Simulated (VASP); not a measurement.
# Ni (Fm-3m) in VASP: a series of runs, part 2 of 2

VASP 6.6.1.

## 3. Electric field gradients, PBEsol, collinear spin, ferromagnetic start

Contents of INCAR:

```
SYSTEM = Ni
PREC = Accurate ; ENCUT = 520
EDIFF = 1E-8 ; ISMEAR = -1
SIGMA = 0.08 ; LREAL = .FALSE.
LASPH = .TRUE. ; NELM = 150
ALGO = Normal ; ISIF = 2
LWAVE = .FALSE. ; LCHARG = .FALSE.
ISPIN = 2 ; MAGMOM = 1.5
LORBIT = 11 ; LMAXMIX = 4
GGA = PS ; LEFG = .TRUE.
NBANDS = 15
```

Contents of KPOINTS:

```
Automatic mesh
0
G
  18 18 18
  0 0 0
```

Contents of POSCAR:

```
Ni
1.0
    0.0000000000      1.7596086113      1.7596086113
    1.7596086113      0.0000000000      1.7596086113
    1.7596086113      1.7596086113      0.0000000000
Ni
1
Direct
    0.0000000000      0.0000000000      0.0000000000
```

Potentials or basis: VASP PAW PBE potentials, release 64 (Ni).

Run with:

```sh
$ cat potpaw_PBE.64/Ni/POTCAR > POTCAR
$ mpirun -np 1 vasp_std > vasp.out
```

OUTCAR:

```text
SYSTEM = Ni
   PREC = Accurate
   ENCUT = 520
   EDIFF = 1E-8
   ISMEAR = -1
   LREAL = .FALSE.
   LASPH = .TRUE.
   NELM = 150
   ISIF = 2
   ISPIN = 2
   LORBIT = 11
   GGA = PS

 ion  position               nearest neighbor table
   1  0.000  0.000  0.000-

  LATTYP: Found a face centered cubic cell.
 ALAT       =     3.5192172226

  Lattice vectors:

 A1 = (   0.0000000000,   1.7596086113,   1.7596086113)
 A2 = (   1.7596086113,   0.0000000000,   1.7596086113)
 A3 = (   1.7596086113,   1.7596086113,   0.0000000000)

Analysis of symmetry for initial positions (statically):
=====================================================================
 Subroutine PRICEL returns:
 Original cell was already a primitive cell.

 Routine SETGRP: Setting up the symmetry group for a
 face centered cubic supercell.

 Subroutine GETGRP returns: Found 48 space group operations
 (whereof 48 operations were pure point group operations)
 out of a pool of 48 trial point group operations.

The static configuration has the point symmetry O_h .

Analysis of symmetry for dynamics (positions and initial velocities):
=====================================================================
 Subroutine PRICEL returns:
 Original cell was already a primitive cell.

 Routine SETGRP: Setting up the symmetry group for a
 face centered cubic supercell.

 Subroutine GETGRP returns: Found 48 space group operations
 (whereof 48 operations were pure point group operations)
 out of a pool of 48 trial point group operations.

The dynamic configuration has the point symmetry O_h .

Analysis of structural, dynamic, and magnetic symmetry:
=====================================================================
 Subroutine PRICEL returns:
 Original cell was already a primitive cell.

 Routine SETGRP: Setting up the symmetry group for a
 face centered cubic supercell.

 Subroutine GETGRP returns: Found 48 space group operations
 (whereof 48 operations were pure point group operations)
 out of a pool of 48 trial point group operations.

The overall configuration has the point symmetry O_h .

 Subroutine INISYM returns: Found 48 space group operations
 (whereof 48 operations are pure point group operations),
 and found     1 'primitive' translations

----------------------------------------------------------------------------------------

                                     Primitive cell

  volume of cell :      10.8963

  direct lattice vectors                    reciprocal lattice vectors
     0.000000000  1.759608611  1.759608611    -0.284154099  0.284154099  0.284154099
     1.759608611  0.000000000  1.759608611     0.284154099 -0.284154099  0.284154099
     1.759608611  1.759608611  0.000000000     0.284154099  0.284154099 -0.284154099

  length of vectors
     2.488462363  2.488462363  2.488462363     0.492169337  0.492169337  0.492169337

  position of ions in fractional coordinates (direct lattice)
     0.000000000  0.000000000  0.000000000

  ion indices of the primitive-cell ions
   primitive index   ion index
                 1           1

----------------------------------------------------------------------------------------

 KPOINTS: Automatic mesh

Automatic generation of k-mesh.
 Grid dimensions read from file:
 generate k-points for:   18   18   18
[... 114 lines left out ...]
 cond. band min:       9.1605531251   @ k =   0.3889   0.0556   0.0000
 fundamental gap:      0.0091285961
 Fermi energy:         9.1577350453

 spin component 1

 k-point     1 :       0.0000    0.0000    0.0000
  band No.  band energies     occupation
      1       0.1182      1.00000
      2       6.7563      1.00000
      3       6.7563      1.00000
      4       6.7563      1.00000
      5       7.9166      1.00000
      6       7.9166      1.00000
      7      32.8505      0.00000
      8      36.6771      0.00000
      9      36.6771      0.00000
     10      36.6771      0.00000
     11      39.5916      0.00000
     12      39.5916      0.00000
     13      39.5916      0.00000
     14      42.6236      0.00000
[... 403 lines left out ...]
      4       7.0274      1.00000
      5       7.8204      1.00000
      6       8.1338      1.00000
      7      24.0779      0.00000
      8      31.1301      0.00000
      9      34.5720      0.00000
     10      36.5457      0.00000
     11      38.9400      0.00000
     12      39.2840      0.00000
     13      43.6297      0.00000
     14      44.5879      0.00000
     15      47.5804      0.00000

 [... further k-points ...]

 spin component 2

 k-point     1 :       0.0000    0.0000    0.0000
  band No.  band energies     occupation
      1       0.1063      1.00000
      2       7.4620      1.00000
      3       7.4620      1.00000
      4       7.4620      1.00000
      5       8.5229      0.99964
      6       8.5229      0.99964
      7      32.7386      0.00000
      8      36.6800      0.00000
      9      36.6800      0.00000
     10      36.6800      0.00000
     11      39.7065      0.00000
     12      39.7065      0.00000
     13      39.7065      0.00000
     14      42.5300      0.00000
[... 403 lines left out ...]
      4       7.7025      1.00000
      5       8.4612      0.99983
      6       8.7887      0.99017
      7      24.2215      0.00000
      8      31.1668      0.00000
      9      34.5585      0.00000
     10      36.6388      0.00000
     11      38.9937      0.00000
     12      39.2820      0.00000
     13      43.6454      0.00000
     14      44.7029      0.00000
     15      47.7337      0.00000

 [... further k-points ...]

------------------------ aborting loop because EDIFF is reached ----------------------------------------

  FORCE on cell =-STRESS in cart. coord.  units (eV):
  Direction    XX          YY          ZZ          XY          YZ          ZX
  --------------------------------------------------------------------------------------
  -------------------------------------------------------------------------------------
  Total       -0.6560630     -0.6560630     -0.6560630      0.0000000      0.0000000      0.0000000
  in kB      -96.4668106    -96.4668106    -96.4668106      0.0000000      0.0000000      0.0000000
  external PRESSURE =     -96.4668106 kB  Pullay stress =       0.0000000 kB

 VOLUME and BASIS-vectors are now :
 -----------------------------------------------------------------------------
  energy-cutoff  :      520.00
  volume of cell :       10.90
      direct lattice vectors                 reciprocal lattice vectors
     0.000000000  1.759608611  1.759608611    -0.284154099  0.284154099  0.284154099
     1.759608611  0.000000000  1.759608611     0.284154099 -0.284154099  0.284154099
     1.759608611  1.759608611  0.000000000     0.284154099  0.284154099 -0.284154099

 POSITION                                       TOTAL-FORCE (eV/Angst)
 -----------------------------------------------------------------------------------
      0.00000      0.00000      0.00000        -0.000000      0.000000      0.000000
 -----------------------------------------------------------------------------------
    total drift:                                0.000000      0.000000      0.000000

  FREE ENERGIE OF THE ION-ELECTRON SYSTEM (eV)
  ---------------------------------------------------
  free  energy   TOTEN  =        -6.1378181305 eV

  energy  without entropy=       -6.1026604839  energy(sigma->0) =       -6.12023931

 Electric field gradients (V/A^2)
---------------------------------------------------------------------
 ion       V_xx      V_yy      V_zz      V_xy      V_xz      V_yz
---------------------------------------------------------------------
   1      -0.000     0.000    -0.000    -0.002    -0.002    -0.002
---------------------------------------------------------------------

 Electric field gradients after diagonalization (V/A^2)
 (convention: |V_zz| > |V_xx| > |V_yy|)
----------------------------------------------------------------------
 ion       V_xx      V_yy      V_zz     asymmetry (V_yy - V_xx)/ V_zz
----------------------------------------------------------------------
   1       0.002     0.002    -0.003       0.000
----------------------------------------------------------------------

           NMR quadrupolar parameters

 Cq : quadrupolar parameter    Cq=e*Q*V_zz/h
 eta: asymmetry parameters     (V_yy - V_xx)/ V_zz
 Q  : nuclear electric quadrupole moment in mb (millibarn)
----------------------------------------------------------------------
 ion       Cq(MHz)       eta       Q (mb)
----------------------------------------------------------------------
   1      -0.000       0.000       1.000
----------------------------------------------------------------------

 total charge

# of ion       s       p       d       tot
------------------------------------------
    1        0.499   0.501   8.310   9.310

 magnetization (x)

# of ion       s       p       d       tot
------------------------------------------
    1       -0.006  -0.023   0.654   0.625
```

OSZICAR:

```text
N       E                     dE             d eps       ncg     rms          rms(c)
DAV:   1     0.320202296470E+02    0.32020E+02   -0.42483E+03 12408   0.861E+02
DAV:   2    -0.589512624363E+01   -0.37915E+02   -0.35045E+02 13436   0.162E+02
DAV:   3    -0.728927856496E+01   -0.13942E+01   -0.13857E+01 14101   0.304E+01
DAV:   4    -0.729768938519E+01   -0.84108E-02   -0.84096E-02 14498   0.225E+00
DAV:   5    -0.729779480310E+01   -0.10542E-03   -0.10542E-03 14379   0.224E-01    0.109E+01
DAV:   6    -0.655492027324E+01    0.74287E+00   -0.15549E+01 16922   0.444E+01    0.642E+00
DAV:   7    -0.615550189176E+01    0.39942E+00   -0.28827E+00 15582   0.167E+01    0.176E+00
DAV:   8    -0.614200245165E+01    0.13499E-01   -0.24306E-02 14165   0.968E-01    0.929E-01
DAV:   9    -0.613875339003E+01    0.32491E-02   -0.19626E-03 19231   0.247E-01    0.307E-01
DAV:  10    -0.613782474044E+01    0.92865E-03   -0.10946E-03 19387   0.173E-01    0.400E-02
DAV:  11    -0.613781642895E+01    0.83115E-05   -0.23322E-05 17663   0.304E-02    0.269E-02
DAV:  12    -0.613781820787E+01   -0.17789E-05   -0.20236E-06 17952   0.796E-03    0.663E-03
DAV:  13    -0.613781819503E+01    0.12841E-07   -0.16713E-07 15789   0.480E-03    0.535E-03
DAV:  14    -0.613781818128E+01    0.13753E-07   -0.95035E-08 14976   0.209E-03    0.699E-04
DAV:  15    -0.613781813246E+01    0.48817E-07   -0.71788E-09 11072   0.666E-04    0.274E-04
DAV:  16    -0.613781813054E+01    0.19202E-08   -0.47399E-10  8440   0.208E-04
   1 F= -.61378181E+01 E0= -.61202393E+01  d E =-.351576E-01  mag=     0.6153
```

It took 93 s on 1 thread of Intel Xeon Platinum 8259CL at 2.50GHz (Skylake/Cascade Lake), shared host; peak memory 0.17 GiB.

Results:

```yaml
Free_energy: -6.1378 eV
Pressure: -9.6 GPa
Net_moment: 0.62 μB per cell
Site_moments: Ni +0.62 μB
Largest_electric_field_gradient_by_atom: under 0.05 V/Å² on every atom
Valence_electrons_inside_the_program's_atomic_spheres: Ni 9.31
```

Caveat: the cell stands under tension; the PAW data sets were made with another functional, which shifts forces and pressure a little.

## 4. Electric field gradients, r2SCAN, collinear spin, ferromagnetic start

POSCAR is that of step 3.

Contents of INCAR.step1:

```
SYSTEM = Ni
PREC = Accurate ; ENCUT = 520
ISMEAR = -1 ; SIGMA = 0.08
LREAL = .FALSE. ; LASPH = .TRUE.
NELM = 150 ; ISPIN = 2
MAGMOM = 1.5 ; LMAXMIX = 4
NBANDS = 15 ; GGA = PE
ALGO = Normal ; EDIFF = 1E-4
LWAVE = .TRUE. ; LCHARG = .FALSE.
```

Contents of INCAR.step2:

```
SYSTEM = Ni
PREC = Accurate ; ENCUT = 520
EDIFF = 1E-8 ; ISMEAR = -1
SIGMA = 0.08 ; LREAL = .FALSE.
LASPH = .TRUE. ; NELM = 150
ALGO = Normal ; ISIF = 2
LWAVE = .FALSE. ; LCHARG = .FALSE.
ISPIN = 2 ; MAGMOM = 1.5
LORBIT = 11 ; LMAXMIX = 4
METAGGA = R2SCAN ; LMIXTAU = .TRUE.
LEFG = .TRUE. ; NBANDS = 15
ISTART = 1
```

Contents of KPOINTS:

```
regular mesh
0
G
  18 18 18
  0 0 0
```

Potentials or basis: VASP PAW PBE potentials, release 64 (Ni).

Run with:

```sh
$ cat potpaw_PBE.64/Ni/POTCAR > POTCAR
$ cp INCAR.step1 INCAR
$ mpirun -np 1 vasp_std > vasp.out
$ cp INCAR.step2 INCAR
$ mpirun -np 1 vasp_std > vasp.out
```

OUTCAR:

```text
SYSTEM = Ni
   PREC = Accurate
   ENCUT = 520
   EDIFF = 1E-8
   ISMEAR = -1
   LREAL = .FALSE.
   LASPH = .TRUE.
   NELM = 150
   ISIF = 2
   ISPIN = 2
   LORBIT = 11
   METAGGA = R2SCAN
   ISTART = 1

 ion  position               nearest neighbor table
   1  0.000  0.000  0.000-

  LATTYP: Found a face centered cubic cell.
 ALAT       =     3.5192172226

  Lattice vectors:

 A1 = (   0.0000000000,   1.7596086113,   1.7596086113)
 A2 = (   1.7596086113,   0.0000000000,   1.7596086113)
 A3 = (   1.7596086113,   1.7596086113,   0.0000000000)

Analysis of symmetry for initial positions (statically):
[... 1096 lines left out ...]
 ion       V_xx      V_yy      V_zz      V_xy      V_xz      V_yz
---------------------------------------------------------------------
   1      -0.000     0.000     0.000    -0.002    -0.002    -0.002
---------------------------------------------------------------------

 Electric field gradients after diagonalization (V/A^2)
 (convention: |V_zz| > |V_xx| > |V_yy|)
----------------------------------------------------------------------
 ion       V_xx      V_yy      V_zz     asymmetry (V_yy - V_xx)/ V_zz
----------------------------------------------------------------------
   1       0.002     0.002    -0.003       0.000
----------------------------------------------------------------------

           NMR quadrupolar parameters

 Cq : quadrupolar parameter    Cq=e*Q*V_zz/h
 eta: asymmetry parameters     (V_yy - V_xx)/ V_zz
 Q  : nuclear electric quadrupole moment in mb (millibarn)
----------------------------------------------------------------------
 ion       Cq(MHz)       eta       Q (mb)
----------------------------------------------------------------------
   1      -0.000       0.000       1.000
----------------------------------------------------------------------

 total charge

# of ion       s       p       d       tot
------------------------------------------
    1        0.514   0.517   8.311   9.342

 magnetization (x)

# of ion       s       p       d       tot
------------------------------------------
    1       -0.010  -0.043   0.812   0.760
```

OSZICAR.step1:

```text
N       E                     dE             d eps       ncg     rms          rms(c)
DAV:   1     0.328880366413E+02    0.32888E+02   -0.42514E+03 12408   0.863E+02
DAV:   2    -0.504767269947E+01   -0.37936E+02   -0.35083E+02 13394   0.162E+02
DAV:   3    -0.644876833922E+01   -0.14011E+01   -0.13925E+01 14136   0.305E+01
DAV:   4    -0.645718949451E+01   -0.84212E-02   -0.84198E-02 14526   0.226E+00
DAV:   5    -0.645729388329E+01   -0.10439E-03   -0.10439E-03 14433   0.222E-01    0.103E+01
DAV:   6    -0.584480332042E+01    0.61249E+00   -0.13179E+01 16929   0.409E+01    0.612E+00
DAV:   7    -0.550537321517E+01    0.33943E+00   -0.24541E+00 15644   0.155E+01    0.184E+00
DAV:   8    -0.549272424668E+01    0.12649E-01   -0.21185E-02 14274   0.923E-01    0.957E-01
DAV:   9    -0.548987390081E+01    0.28503E-02   -0.19321E-03 18212   0.267E-01    0.300E-01
DAV:  10    -0.548918241009E+01    0.69149E-03   -0.99689E-04 14026   0.182E-01    0.370E-02
DAV:  11    -0.548918474538E+01   -0.23353E-05   -0.28910E-05  9443   0.402E-02
   1 F= -.54891847E+01 E0= -.54719941E+01  d E =-.343813E-01  mag=     0.6155
```

Run time: 5.3 min. Hardware: 1 thread of Intel Xeon Platinum 8259CL at 2.50GHz (Skylake/Cascade Lake), shared host; peak memory 0.17 GiB.

What came out:

- Free energy: -11.9491 eV
- Pressure: -6.5 GPa
- Net moment: 0.74 μB per cell
- Site moments: Ni +0.76 μB
- Largest electric field gradient by atom: under 0.05 V/Å² on every atom
- Valence electrons inside the program's atomic spheres: Ni 9.34

Caveat: the cell stands under tension; the PAW data sets were made with another functional, which shifts forces and pressure a little.

## 5. The runs side by side

```tsv
level	potentials or basis	gap on the mesh (eV)	pressure (GPa)	moment (μB)
LDA	VASP PAW LDA potentials, release 64 (Ni)	none	-16.9	0.59
PBEsol	VASP PAW PBE potentials, release 64 (Ni)	none	-9.6	0.62
r2SCAN	VASP PAW PBE potentials, release 64 (Ni)	none	-6.5	0.74
```

Alike in all rows: task electric field gradients; spin collinear, ferromagnetic start; cell as given; k mesh 18 × 18 × 18; cutoff (eV) 520; smearing fermi-dirac 0.08 eV.

Caveats: the cell stands under tension; the PAW data sets were made with another functional, which shifts forces and pressure a little (at least some runs).

Total energies depend on the potentials used, so only differences within one code and one set of settings carry meaning.
